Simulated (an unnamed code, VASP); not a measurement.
## One calculation of BN, two programs

Contents of POSCAR:

```
BN
1.0
   -0.0367281979      1.8048254497      1.8048254497
    1.8048254497     -0.0367281979      1.8048254497
    1.7680972518      1.7680972518      0.0000000000
B N
1 1
Direct
   -0.0001890164     -0.0001890164      0.0001890164
    0.2501890164      0.2501890164      0.2498109836
```

File INCAR.step1:

```
SYSTEM = BN
  ALGO = Normal
  EDIFF = 1E-5
  ENCUT = 520
  GGA = PE
  ISIF = 2
  ISMEAR = 0
  LASPH = .TRUE.
  LREAL = .FALSE.
  LWAVE = .TRUE.
  NBANDS = 11
  NELM = 80
  PREC = Accurate
  SIGMA = 0.01
```

The input INCAR.step2:

```
SYSTEM = BN
  ALGO = Normal
  EDIFF = 1E-6
  ENCUT = 520
  GGA = PE
  HFSCREEN = 0.2079
  ISIF = 2
  ISMEAR = 0
  ISTART = 1
  LASPH = .TRUE.
  LCHARG = .TRUE.
  LELF = .TRUE.
  LHFCALC = .TRUE.
  LREAL = .FALSE.
  LVHAR = .TRUE.
  LWAVE = .FALSE.
  NBANDS = 11
  NELM = 80
  PREC = Accurate
  PRECFOCK = Normal
  SIGMA = 0.01
```

File KPOINTS:

```
k-points
0
G
  8 8 8
  0 0 0
```

Input for the unnamed code:

```yaml
crystal:
  lattice:
    - [-0.0367281979, 1.8048254497, 1.8048254497]
    - [1.8048254497, -0.0367281979, 1.8048254497]
    - [1.7680972518, 1.7680972518, 0.0]
  atoms:
    - { symbol: B, position: [-0.0001890164, -0.0001890164, 0.0001890164] }
    - { symbol: "N", position: [0.2501890164, 0.2501890164, 0.2498109836] }
kpoints:
  mp_grid: { grid: [8, 8, 8] }
  band_path:
    path:
      - [0.0, 0.0, 0.0]
      - [-0.5, -0.5, 0.0]
      - [-0.375, -0.375, 0.25]
      - [-0.375, 0.0, 0.375]
      - [0.0, 0.0, 0.5]
      - [-0.5, -0.25, 0.25]
    npoints: 1
hamiltonian:
  xc: hse06
scf:
  occupations: { method: fixed }
  n_extra_bands: 4
output:
  forces: true
  stress: true
  eigenvalues: true
```

Change from the starting cell: shear_xy strain -4.1%.

Alike in both runs: task single point; functional HSE06; k mesh 8 × 8 × 8; no spin polarisation.

```csv
,VASP,unnamed code
version,VASP 6.6.1,unnamed code
potentials or method,"VASP PAW PBE potentials, release 64 (B, N)","plane waves, PAW"
plane-wave cutoff (eV),520,420
occupations,"gaussian, width 0.01 eV",fixed
valence electrons in the cell,8,8
```

VASP gave:

- gap on the k mesh at the Fermi level (eV): 5.59
- pressure (GPa): -3.2
- traceless stress, the component that is largest in VASP (GPa): 19.28
- rms of the force components (eV/Å): 0.022

Q: Which values does the unnamed code return?

A: gap on the k mesh at the Fermi level (eV): 5.61; pressure (GPa): -3.7; traceless stress, the component that is largest in VASP (GPa): 19.13; rms of the force components (eV/Å): 0.017.

Atom by atom the forces differ by 0.005 eV/Å (rms over components). The unnamed code's warnings: stress exchange threshold loose, stress scf threshold loose.

Run times:

|  | unnamed code | VASP |
| --- | --- | --- |
| wall time | 10 s | not given |
| run on | 4 threads | 1 core |
| processor | Intel Xeon 6975P-C (Granite Rapids) | Intel Xeon 8259CL |
| launch command | `dft run input.yaml --threads 4 --pin off --max-ram 3686MiB --backend cpu --events-out ev --progress --plain --runs-dir out` | `mpirun -np 1 vasp_std > vasp.out` |

Each time is that of a single run on a host shared with other jobs, which can slow it. A time includes anything else that the run computed. The unnamed code was a development build.
